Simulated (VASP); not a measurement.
Write the native input for VASP 6.6.1 that does the following.

```
Task                   : single point
Functional             : PBEsol
Potentials or basis    : VASP PAW PBE potentials, release 64 (Mg)
Cutoff                 : 600 eV
k mesh                 : 6 × 6 × 4
Occupations            : fermi-dirac, width 0.1 eV
Spin                   : no spin polarisation
Dipole correction      : no
Further INCAR settings : ALGO = Normal; EDIFF = 1e-06; NBANDS = 9
```

The structure of Mg lies in POSCAR:

```
Mg
1.0
    4.7700000000      0.0000000000      0.0000000000
   -2.3850000000      4.1309410000      0.0000000000
    0.0000000000      0.0000000000      8.1000000000
Mg
2
Direct
    0.3333333333      0.6666666667      0.6247000000
    0.6666666667      0.3333333333      0.3753000000
```

One way to write it, as run:

INCAR

```
PREC     = Accurate       # precision mode
ENCUT    = 600            # plane-wave cutoff, eV
EDIFF    = 1E-6           # SCF threshold, eV
ISMEAR   = -1             # smearing method
SIGMA    = 0.1            # smearing width, eV
LREAL    = False          # projectors in reciprocal space
LASPH    = True           # aspherical terms in the spheres
NELM     = 120            # most SCF steps
ALGO     = Normal         # electronic algorithm
ISIF     = 2              # what is computed and relaxed
LWAVE    = False          # write WAVECAR
LCHARG   = False          # write CHGCAR
GGA      = PS             # functional
NBANDS   = 9              # bands
GGA_COMPAT= False
```

KPOINTS

```
regular mesh
0
Gamma
  6 6 4
```

Potentials or basis: VASP PAW PBE potentials, release 64 (Mg).

Run with:

```sh
$ cat potpaw_PBE.64/Mg/POTCAR > POTCAR
$ mpirun -np 1 vasp_std > vasp.out
```

It gave:

| Quantity | Value |
| --- | --- |
| Pressure | -1.4 GPa |
| Largest force | 0.259 eV/Å |
| Band gap on the k mesh | 0.36 eV (least direct gap 0.79 eV) |

Caveat: the PAW data sets were made with another functional, which shifts forces and pressure a little.

Wall time 44 s on 1 thread of Intel Xeon 8259CL, on a shared host, peak memory 0.31 GiB.
